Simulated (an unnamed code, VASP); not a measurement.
## CsCl: VASP beside the unnamed code

```
Cs Cl
1.0
     0.00000    3.43871    3.52116
     3.43871    0.00000    3.52116
     3.43871    3.43871    0.00000
Cs Cl
1 1
Direct
  0.00000 0.00000 0.00000
  0.50000 0.50000 0.50000
```

Change from the starting cell: epitaxial_xy strain -1.8%.

Alike in both runs: task single point; functional PBE; k mesh 6 × 6 × 6; occupations fermi-dirac, width 0.02 eV; no spin polarisation.

```csv
,VASP,unnamed code
version,VASP 6.6.1,unnamed code
potentials or method,"VASP PAW PBE potentials, release 64 (Cs_sv, Cl)","plane waves, PAW"
plane-wave cutoff (eV),500,420
valence electrons in the cell,16,16
```

The unnamed code gave:

```
gap on the k mesh at the Fermi level (eV)                     : 4.98
pressure (GPa)                                                : 0.9
traceless stress, the component that is largest in VASP (GPa) : -0.47
```

Question: Estimate VASP's values.

Answer: gap on the k mesh at the Fermi level (eV): 4.97; pressure (GPa): 0.9; traceless stress, the component that is largest in VASP (GPa): -0.48.

With one functional, cell and mesh, what is left measures potentials, basis and numerics.

Spin-orbit coupling is off throughout.

Time and hardware:

- unnamed code: 0.95 s of wall time on 4 threads of an Arm Neoverse V1, started by `dft run input.yaml --threads 4 --pin off --max-ram 5529MiB --backend cpu --events-out ev --progress --plain --runs-dir out`.

Each time is that of a single run on a shared host, so it is rough. A time includes anything else that the run computed. The unnamed code was a development build. These times show the scale of the cost.
